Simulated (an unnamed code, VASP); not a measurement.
One calculation of SnO, two programs

```
Sn O
1.0
     3.80200    0.00000    0.00000
     0.00000    3.80200    0.00000
     0.00000    0.00000    4.83600
Sn O
2 2
Cartesian
  0.0000 1.8369 1.1145
  1.9010 -0.0641 3.6437
  0.0000 0.0000 0.0000
  1.9010 1.9010 0.0000
```

Change from the starting cell: all Sn atoms moved +0.075 Å, as atom 1 towards its neighbour atom 3 (O) at 2.224 Å.

Alike in both runs: task single point; functional PBE; k mesh 12 × 12 × 10; occupations gaussian, width 0.15 eV; no spin polarisation.

```csv
,VASP,unnamed code
version,VASP 6.6.1,unnamed code
potentials or method,"VASP PAW PBE potentials, release 64 (Sn_d, O)","scalar-relativistic, plane waves, PAW"
plane-wave cutoff (eV),520,420
valence electrons in the cell,40,40
```

The unnamed code gave:

- gap on the k mesh at the Fermi level (eV): none
- pressure (GPa): 4.4
- traceless stress, the component that is largest in VASP (GPa): -0.91
- rms of the force components (eV/Å): 0.277

Estimate VASP's values.

gap on the k mesh at the Fermi level (eV): none; pressure (GPa): 4.6; traceless stress, the component that is largest in VASP (GPa): -0.89; rms of the force components (eV/Å): 0.303.

Atom by atom the forces differ by 0.036 eV/Å (rms over components). A gap of «none» marks a metal or a gap that the smearing closes.

Cost of the runs:

|  | VASP | unnamed code |
| --- | --- | --- |
| wall time | not given | 50 s |
| run on | 1 core | 1 thread |
| processor | virtual AMD Turin | Intel Xeon Platinum 8375C (Ice Lake) |
| launch command | `mpirun -np 1 vasp_std > vasp.out` | `dft run input.yaml --threads 1 --pin off --max-ram 2560MiB --backend cpu --events-out ev --progress --plain --runs-dir out` |

Each run was timed once on a host shared with other jobs, which can slow it. A run may also have computed things that aren't shown. The unnamed code was a development build.
